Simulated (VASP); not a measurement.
# PbO (P4/nmm) in VASP: further runs

The runs below take PbO through single point, with HSE06.

Everything below comes from runs of VASP 6.6.1. Logs are shortened: lines on timing, memory, paths and dates and some standing lists are left out, and cuts for length are marked.

**1. The cell of the first run**

It takes space group P4/nmm (No. 129, tetragonal). The conventional cell has a = 3.980 Å, b = 3.980 Å, c = 5.186 Å, α = 90.00°, β = 90.00°, γ = 90.00°. Pb (site symmetry 4mm) has 4 O at 2.32 Å within 3.1 Å. O (site symmetry -4m2) has 4 Pb at 2.32 Å and 4 O at 2.81 Å within 3.1 Å.

**2. Single point, HSE06 (uniaxial z strain +3.7%)**

POSCAR

```
PbO
1.0
    3.9804039067      0.0000000000      0.0000000000
    0.0000000000      3.9804039067      0.0000000000
    0.0000000000      0.0000000000      5.1864469250
Pb O
2 2
Direct
    0.0000000000      0.5000000000      0.2290839886
    0.5000000000      0.0000000000      0.7709160114
    0.0000000000      0.0000000000      0.0000000000
    0.5000000000      0.5000000000      0.0000000000
```

INCAR.step1

```
SYSTEM = PbO
PREC = Accurate ; ENCUT = 520
EDIFF = 1E-5 ; ISMEAR = 0
SIGMA = 0.01 ; LREAL = .FALSE.
LASPH = .TRUE. ; NELM = 100
ALGO = Normal ; ISIF = 2
LWAVE = .TRUE. ; LCHARG = .FALSE.
NBANDS = 28 ; GGA = PE
KPAR = 2
```

INCAR.step2

```
SYSTEM = PbO
PREC = Accurate ; ENCUT = 520
EDIFF = 1E-6 ; ISMEAR = 0
SIGMA = 0.01 ; LREAL = .FALSE.
LASPH = .TRUE. ; NELM = 100
ALGO = Normal ; ISIF = 2
LWAVE = .FALSE. ; LCHARG = .FALSE.
GGA = PE ; LHFCALC = .TRUE.
HFSCREEN = 0.2079 ; PRECFOCK = Normal
NBANDS = 28 ; ISTART = 1
KPAR = 2
```

KPOINTS

```
Automatic mesh
0
G
  4 4 4
  0 0 0
```

Potentials or basis: VASP PAW PBE potentials, release 64 (Pb_d, O).

Command:

```console
$ cat potpaw_PBE.64/Pb_d/POTCAR potpaw_PBE.64/O/POTCAR > POTCAR
$ cp INCAR.step1 INCAR
$ mpirun -np 2 vasp_std > vasp.out
$ cp INCAR.step2 INCAR
$ mpirun -np 2 vasp_std > vasp.out
```

OUTCAR:

```text
SYSTEM = PbO
   PREC = Accurate
   ENCUT = 520
   EDIFF = 1E-6
   ISMEAR = 0
   LREAL = .FALSE.
   LASPH = .TRUE.
   NELM = 100
   ISIF = 2
   GGA = PE
   LHFCALC = .TRUE.
   HFSCREEN = 0.2079
   PRECFOCK = Normal
   ISTART = 1

 ion  position               nearest neighbor table
   1  0.000  0.500  0.229-   3 2.32   4 2.32   3 2.32   4 2.32   2 3.68   2 3.68   2 3.68   2 3.68
                             2 3.98   2 3.98   2 3.98   2 3.98
   2  0.500  0.000  0.771-   3 2.32   4 2.32   4 2.32   3 2.32   1 3.68   1 3.68   1 3.68   1 3.68
                             1 3.98   1 3.98   1 3.98   1 3.98
   3  0.000  0.000  0.000-   1 2.32   2 2.32   1 2.32   2 2.32
   4  0.500  0.500  0.000-   1 2.32   2 2.32   2 2.32   1 2.32

  LATTYP: Found a simple tetragonal cell.
 ALAT       =     3.9804039067
 C/A-ratio  =     1.3029951348

  Lattice vectors:

 A1 = (   3.9804039067,   0.0000000000,   0.0000000000)
 A2 = (   0.0000000000,   3.9804039067,   0.0000000000)
 A3 = (   0.0000000000,   0.0000000000,   5.1864469250)

Analysis of symmetry for initial positions (statically):
=====================================================================
 Subroutine PRICEL returns:
 Original cell was already a primitive cell.

 Routine SETGRP: Setting up the symmetry group for a
 simple tetragonal supercell.

 Subroutine GETGRP returns: Found 16 space group operations
 (whereof  8 operations were pure point group operations)
 out of a pool of 16 trial point group operations.

The static configuration has the point symmetry D_2d.
 The point group associated with its full space group is D_4h.

Analysis of symmetry for dynamics (positions and initial velocities):
=====================================================================
 Subroutine PRICEL returns:
 Original cell was already a primitive cell.

 Routine SETGRP: Setting up the symmetry group for a
 simple tetragonal supercell.

 Subroutine GETGRP returns: Found 16 space group operations
 (whereof  8 operations were pure point group operations)
 out of a pool of 16 trial point group operations.

The dynamic configuration has the point symmetry D_2d.
 The point group associated with its full space group is D_4h.

 Subroutine INISYM returns: Found 16 space group operations
 (whereof  8 operations are pure point group operations),
 and found     1 'primitive' translations

----------------------------------------------------------------------------------------

                                     Primitive cell

  volume of cell :      82.1721

  direct lattice vectors                    reciprocal lattice vectors
     3.980403907  0.000000000  0.000000000     0.251230785  0.000000000  0.000000000
     0.000000000  3.980403907  0.000000000     0.000000000  0.251230785  0.000000000
     0.000000000  0.000000000  5.186446925     0.000000000  0.000000000  0.192810225

  length of vectors
     3.980403907  3.980403907  5.186446925     0.251230785  0.251230785  0.192810225

  position of ions in fractional coordinates (direct lattice)
     0.000000000  0.500000000  0.229083989
     0.500000000  0.000000000  0.770916011
     0.000000000  0.000000000  0.000000000
     0.500000000  0.500000000  0.000000000

  ion indices of the primitive-cell ions
   primitive index   ion index
                 1           1
                 2           2
                 3           3
                 4           4

----------------------------------------------------------------------------------------

 KPOINTS: Automatic mesh

Automatic generation of k-mesh.
 Grid dimensions read from file:
 generate k-points for:    4    4    4

 Generating k-lattice:

  Cartesian coordinates                     Fractional coordinates (reciprocal lattice)
     0.062807696  0.000000000  0.000000000     0.250000000  0.000000000  0.000000000
     0.000000000  0.062807696  0.000000000     0.000000000  0.250000000  0.000000000
     0.000000000  0.000000000  0.048202556     0.000000000  0.000000000  0.250000000

  Length of vectors
     0.062807696  0.062807696  0.048202556

  Shift w.r.t. Gamma in fractional coordinates (k-lattice)
     0.000000000  0.000000000  0.000000000

 Subroutine IBZKPT returns following result:
 ===========================================

 Found     18 irreducible k-points:

 Following reciprocal coordinates:
            Coordinates               Weight
  0.000000  0.000000  0.000000      1.000000
  0.250000  0.000000  0.000000      4.000000
  0.500000  0.000000  0.000000      2.000000
  0.250000  0.250000  0.000000      4.000000
  0.500000  0.250000  0.000000      4.000000
  0.500000  0.500000  0.000000      1.000000
[... 10 lines left out ...]
  0.500000  0.250000  0.500000      4.000000
  0.500000  0.500000  0.500000      1.000000
   k-points           NKPTS =     18   k-points in BZ     NKDIM =     64   number of bands    NBANDS=     28
   number of dos      NEDOS =    301   number of ions     NIONS =      4
   total plane-waves  NPLWV =  36000
   dimension x,y,z NGX =    30 NGY =   30 NGZ =   40
   dimension x,y,z NGXF=    60 NGYF=   60 NGZF=   80
   ions per type =               2   2
   NGX,Y,Z   is equivalent  to a cutoff of  12.53, 12.53, 12.82 a.u.
   NGXF,Y,Z  is equivalent  to a cutoff of  25.06, 25.06, 25.64 a.u.
 SYSTEM =  PbO
   PREC   = accura    normal or accurate (medium, high low for compatibility)
   ISTART =      1    job   : 0-new  1-cont  2-samecut
   ICHARG =      0    charge: 1-file 2-atom 10-const
   ISPIN  =      1    spin polarized calculation?
   LNONCOLLINEAR =      F non collinear calculations
   LSORBIT =      F    spin-orbit coupling
   LASPH  =      T    aspherical Exc in radial PAW
   ENCUT  =  520.0 eV  38.22 Ry    6.18 a.u.   7.40  7.40  9.64*2*pi/ulx,y,z
   NELM   =    100;   NELMIN=  2; NELMDL=  0     # of ELM steps
   EDIFF  = 0.1E-05   stopping-criterion for ELM
   LREAL  =      F    real-space projection
   EDIFFG = 0.1E-04   stopping-criterion for IOM
   NSW    =      0    number of steps for IOM
   IBRION =     -1    ionic relax: 0-MD 1-quasi-New 2-CG
   NFREE  =      0    steps in history (QN), initial steepest desc. (CG)
   ISIF   =      2    stress and relaxation
   ISYM   =      3    0-nonsym 1-usesym 2-fastsym
   POTIM  = 0.5000    time-step for ionic-motion
   TEBEG  =    0.0;   TEEND  =   0.0 temperature during run
   PSTRESS=    0.0 pullay stress
   NELECT =      40.0000    total number of electrons
   NUPDOWN=      -1.0000    fix difference up-down
   EMIN   =  10.00;   EMAX   =-10.00  energy-range for DOS
   EFERMI =   0.00;   METHOD = LEGACY
   ISMEAR =     0;   SIGMA  =   0.01  broadening in eV -4-tet -1-fermi 0-gaus
   EFERMI_NEDOS =   21; number of points for ismear=-14 and -15
   IALGO  =     38    algorithm
   IMIX   =      1    mixing-type and parameters
     AMIX     =   0.40;   BMIX     =  1.00
     AMIX_MAG =   1.60;   BMIX_MAG =  1.00
  volume/ion in A,a.u.               =      20.54       138.63
  Fermi-wavevector in a.u.,A,eV,Ry     =   1.287815  2.433617 22.564814  1.658467
  Thomas-Fermi vector in A             =   2.419806
   LORBIT       =      0    0 simple, 1 ext, 2 COOP (PROOUT), +10 PAW based schemes
   GGA     = PE    functional components
   LHFCALC =     T    Hartree Fock is set to
   PRECFOCK=normal    Normal, Fast or Accurate (Low or Medium for compatibility)
   ENCUT4O =  -1.0   cutoff for four orbital integrals eV
   NKREDX  =     1    reduce k-point grid by
   NKREDY  =     1    reduce k-point grid by
   NKREDZ  =     1    reduce k-point grid by
   AEXX    =    0.2500 exact exchange contribution
   HFSCREEN=    0.2079 screening length (either q_TF or 0.3 A-1)
   HFSCREENC=   0.2079 screening length for correlation (either q_TF or 0.3 A-1)
   ENCUTFOCK=  -1.0 apply spherical cutoff to Coloumb kernel
   IVDW    =     0    specifies the selected vdW correction
   LEPSILON=     F    determine dielectric tensor
   LRPA    =     F    only Hartree local field effects (RPA)
 non-spin polarized calculation
 Gauss-broadening in eV      SIGMA  =   0.01
  energy-cutoff  :      520.00
  volume of cell :       82.17
 maximum number of plane-waves:      2236
 NGX is ok and might be reduce to    30

 number of electron      40.0000003 magnetization

 Free energy of the ion-electron system (eV)
  ---------------------------------------------------
  ext. energy  EPLUGINS =         0.00000000
  ---------------------------------------------------
  free energy    TOTEN  =       -26.48692221 eV

  energy without entropy =      -26.48692221  energy(sigma->0) =      -26.48692221

 E-fermi :   4.4625     XC(G=0):  -7.9648

 val. band max:        4.3207574822   @ k =   0.0000   0.0000   0.0000
 cond. band min:       6.3853558391   @ k =   0.5000   0.5000   0.0000
 fundamental gap:      2.0645983570
 Fermi energy:         4.4625084307

 k-point     1 :       0.0000    0.0000    0.0000
  band No.  band energies     occupation
      1     -16.1375      2.00000
      2     -15.4794      2.00000
      3     -13.2344      2.00000
      4     -13.2344      2.00000
      5     -13.1838      2.00000
      6     -13.1542      2.00000
[... 20 lines left out ...]
     27      12.8668      0.00000
     28      13.4066      0.00000

 k-point     2 :       0.2500    0.0000    0.0000
  band No.  band energies     occupation
      1     -16.0007      2.00000
      2     -15.5421      2.00000
      3     -13.2094      2.00000
      4     -13.2001      2.00000
      5     -13.1455      2.00000
      6     -13.1111      2.00000
[... 20 lines left out ...]
     27      13.4023      0.00000
     28      16.4338      0.00000

 k-point     3 :       0.5000    0.0000    0.0000
  band No.  band energies     occupation
      1     -15.7372      2.00000
      2     -15.7372      2.00000
      3     -13.1526      2.00000
      4     -13.1526      2.00000
      5     -13.1399      2.00000
      6     -13.1399      2.00000
[... 430 lines left out ...]
      3     -13.1486      2.00000
      4     -13.1486      2.00000
      5     -13.1014      2.00000
      6     -13.1014      2.00000
[... 20 lines left out ...]
     27      15.9424      0.00000
     28      15.9424      0.00000

 k-point    18 :       0.5000    0.5000    0.5000
  band No.  band energies     occupation
      1     -15.6930      2.00000
      2     -15.6930      2.00000
      3     -13.0945      2.00000
      4     -13.0945      2.00000
      5     -13.0588      2.00000
      6     -13.0588      2.00000
[... 20 lines left out ...]
     27      15.9949      0.00000
     28      15.9949      0.00000

------------------------ aborting loop because EDIFF is reached ----------------------------------------

  FORCE on cell =-STRESS in cart. coord.  units (eV):
  Direction    XX          YY          ZZ          XY          YZ          ZX
  --------------------------------------------------------------------------------------
  -------------------------------------------------------------------------------------
  Total        0.0535434      0.0535434      0.0412231      0.0000000      0.0000000      0.0000000
  in kB        1.0439795      1.0439795      0.8037602      0.0000000      0.0000000      0.0000000
  external PRESSURE =       0.9639064 kB  Pullay stress =       0.0000000 kB

 VOLUME and BASIS-vectors are now :
 -----------------------------------------------------------------------------
  energy-cutoff  :      520.00
  volume of cell :       82.17
      direct lattice vectors                 reciprocal lattice vectors
     3.980403907  0.000000000  0.000000000     0.251230785  0.000000000  0.000000000
     0.000000000  3.980403907  0.000000000     0.000000000  0.251230785  0.000000000
     0.000000000  0.000000000  5.186446925     0.000000000  0.000000000  0.192810225

 POSITION                                       TOTAL-FORCE (eV/Angst)
 -----------------------------------------------------------------------------------
      0.00000      1.99020      1.18813        -0.000000      0.000000     -0.199525
      1.99020      0.00000      3.99831        -0.000000      0.000000      0.199525
      0.00000      0.00000      0.00000         0.000000     -0.000000      0.000000
      1.99020      1.99020      0.00000        -0.000000      0.000000      0.000000
 -----------------------------------------------------------------------------------
    total drift:                                0.000002      0.000002      0.000003

  FREE ENERGIE OF THE ION-ELECTRON SYSTEM (eV)
  ---------------------------------------------------
  free  energy   TOTEN  =       -26.4869222056 eV

  energy  without entropy=      -26.4869222056  energy(sigma->0) =      -26.48692221
```

Run time: 16 min. Hardware: 2 MPI ranks of AMD EPYC 9R45 (Zen 5), shared host; peak memory 0.31 GiB.

What came out:

```yaml
Free_energy: -26.4869 eV
Pressure: 0.1 GPa
Largest_force: 0.200 eV/Å
Band_gap_on_the_k_mesh: 2.06 eV (least direct gap 3.07 eV)
```

Forces in eV/Å, atoms in the order of the input:
```
Pb   0.000  0.000 -0.200
Pb   0.000  0.000  0.200
O    0.000  0.000  0.000
O    0.000  0.000  0.000
```

Levels at points of the mesh, in eV from the valence-band top:
```tsv
k point	band 18	band 19	band 20	band 21	band 22	band 23
(0.00, 0.00, 0.00)	-2.15	-2.15	0.00	3.07	6.09	6.76
(0.50, 0.00, 0.00)	-3.59	-1.85	-1.85	4.12	4.12	7.48
(0.50, 0.50, 0.00)	-1.84	-1.47	-1.47	2.06	2.06	6.11
(0.00, 0.00, 0.50)	-2.17	-2.17	-1.26	2.78	5.08	5.08
(0.50, 0.00, 0.50)	-3.57	-1.24	-1.24	3.77	3.77	7.47
(0.50, 0.50, 0.50)	-2.34	-1.47	-1.47	4.28	4.28	5.45
```

Caveat: the cell differs from its parent crystal (uniaxial z strain +3.7%); the PAW data sets were made with another functional, which shifts forces and pressure a little; spin-orbit coupling is left out, which moves the levels of the heavy elements. A k mesh can miss the band edges.

**3. Single point, HSE06 (biaxial xy strain +3.7%)**

POSCAR

```
PbO
1.0
    4.1288729724      0.0000000000      0.0000000000
    0.0000000000      4.1288729724      0.0000000000
    0.0000000000      0.0000000000      5.0009130509
Pb O
2 2
Direct
    0.0000000000      0.5000000000      0.2260801829
    0.5000000000      0.0000000000      0.7739198171
    0.0000000000      0.0000000000      0.0000000000
    0.5000000000      0.5000000000      0.0000000000
```

INCAR.step1

```
PREC = Accurate
ENCUT = 520
EDIFF = 1E-5
ISMEAR = 0
SIGMA = 0.01
LREAL = False
LASPH = True
NELM = 80
ALGO = Normal
ISIF = 2
LWAVE = True
LCHARG = False
NBANDS = 28
GGA = PE
KPAR = 2
```

INCAR.step2

```
PREC = Accurate
ENCUT = 520
EDIFF = 1E-6
ISMEAR = 0
SIGMA = 0.01
LREAL = False
LASPH = True
NELM = 80
ALGO = Normal
ISIF = 2
LWAVE = False
LCHARG = False
GGA = PE
LHFCALC = True
HFSCREEN = 0.2079
PRECFOCK = Normal
NBANDS = 28
ISTART = 1
KPAR = 2
```

KPOINTS

```
Automatic mesh
0
Gamma
  4 4 4
```

Potentials or basis: VASP PAW PBE potentials, release 64 (Pb_d, O).

Command:

```console
$ cat potpaw_PBE.64/Pb_d/POTCAR potpaw_PBE.64/O/POTCAR > POTCAR
$ cp INCAR.step1 INCAR
$ mpirun -np 2 vasp_std > vasp.out
$ cp INCAR.step2 INCAR
$ mpirun -np 2 vasp_std > vasp.out
```

It took 17 min on 2 MPI ranks of AMD EPYC 9R45 (Zen 5), shared host; peak memory 0.33 GiB.

It converged, with:

```
Free energy            : -26.4211 eV
Pressure               : -2.6 GPa
Largest force          : 0.189 eV/Å
Band gap on the k mesh : 2.46 eV (least direct gap 2.95 eV)
```

Forces in eV/Å, atoms in the order of the input:
```
Pb   0.000  0.000 -0.189
Pb   0.000  0.000  0.189
O    0.000  0.000  0.000
O    0.000  0.000  0.000
```

Stress tensor (GPa, compression positive):
```
-3.84  0.00  0.00
 0.00 -3.84  0.00
 0.00  0.00 -0.05
```

Levels at points of the mesh, in eV from the valence-band top:
| k point | band 17 | band 18 | band 19 | band 20 | band 21 | band 22 | band 23 | band 24 |
| --- | --- | --- | --- | --- | --- | --- | --- | --- |
| (0.00, 0.00, 0.00) | -1.88 | -1.88 | -1.75 | 0.00 | 3.20 | 6.37 | 6.88 | 6.88 |
| (0.50, 0.00, 0.00) | -3.13 | -3.13 | -1.25 | -1.25 | 4.47 | 4.47 | 7.47 | 7.47 |
| (0.50, 0.50, 0.00) | -1.27 | -1.27 | -1.17 | -1.17 | 2.46 | 2.46 | 6.61 | 6.61 |
| (0.00, 0.00, 0.50) | -1.89 | -1.89 | -1.81 | -0.52 | 2.58 | 4.94 | 5.25 | 5.25 |
| (0.50, 0.00, 0.50) | -3.16 | -3.16 | -0.74 | -0.74 | 4.13 | 4.13 | 7.45 | 7.45 |
| (0.50, 0.50, 0.50) | -1.89 | -1.89 | -1.17 | -1.17 | 4.79 | 4.79 | 5.85 | 5.85 |

Caveat: the cell differs from its parent crystal (biaxial xy strain +3.7%); the PAW data sets were made with another functional, which shifts forces and pressure a little; spin-orbit coupling is left out, which moves the levels of the heavy elements.
